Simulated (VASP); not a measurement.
**Ag: single point with r2SCAN**

The system is Ag.

```xyz
1
Lattice="0.0000 2.0431 1.9920 2.0431 0.0000 1.9920 2.0431 2.0431 0.0000" Properties=species:S:1:pos:R:3 pbc="T T T"
Ag    0.0000    0.0000    0.0000
```

This cell differs from its parent crystal: strain +0.000 along x and y, -0.025 along z.

```json
{
 "Program": "VASP 6.6.1",
 "Task": "single point",
 "Functional": "r2SCAN",
 "Potentials or basis": "VASP PAW PBE potentials, release 64 (Ag)",
 "Cutoff": "520 eV",
 "k mesh": "20 × 20 × 20",
 "Occupations": "gaussian, width 0.15 eV",
 "Spin": "no spin polarisation",
 "Dipole correction": "no",
 "Further INCAR settings": "ALGO = Normal; EDIFF = 1e-06; NBANDS = 12"
}
```

```json
{
 "Pressure": "4.7 GPa",
 "Band gap on the k mesh": "zero (an odd number of electrons rules out a gap without spin polarisation)"
}
```

Stress tensor (GPa, compression positive):
```
4.36 0.00 0.00
0.00 4.36 0.00
0.00 0.00 5.33
```

Levels at points of the mesh, in eV from the Fermi level:
| k point | band 4 | band 5 | band 6 | band 7 | band 8 | band 9 |
| --- | --- | --- | --- | --- | --- | --- |
| (0.00, 0.00, 0.00) | -5.14 | -4.25 | -4.07 | 16.71 | 20.46 | 20.46 |
| (0.50, 0.00, 0.00) | -3.34 | -3.27 | -0.42 | 3.84 | 15.90 | 18.57 |
| (0.50, 0.50, 0.00) | -3.07 | -3.07 | 2.00 | 7.61 | 10.95 | 10.95 |
| (0.50, 0.00, 0.50) | -3.15 | -3.02 | 1.54 | 6.95 | 11.40 | 11.45 |

Wall time 2.1 min on 1 thread of Intel(R) Xeon(R) 6975P-C (Granite Rapids), with other jobs on the host, peak memory 0.24 GiB.

Caveat: the cell differs from its parent crystal (strain +0.000 along x and y, -0.025 along z); the cell stands under pressure; the PAW data sets were made with another functional, which shifts forces and pressure a little.
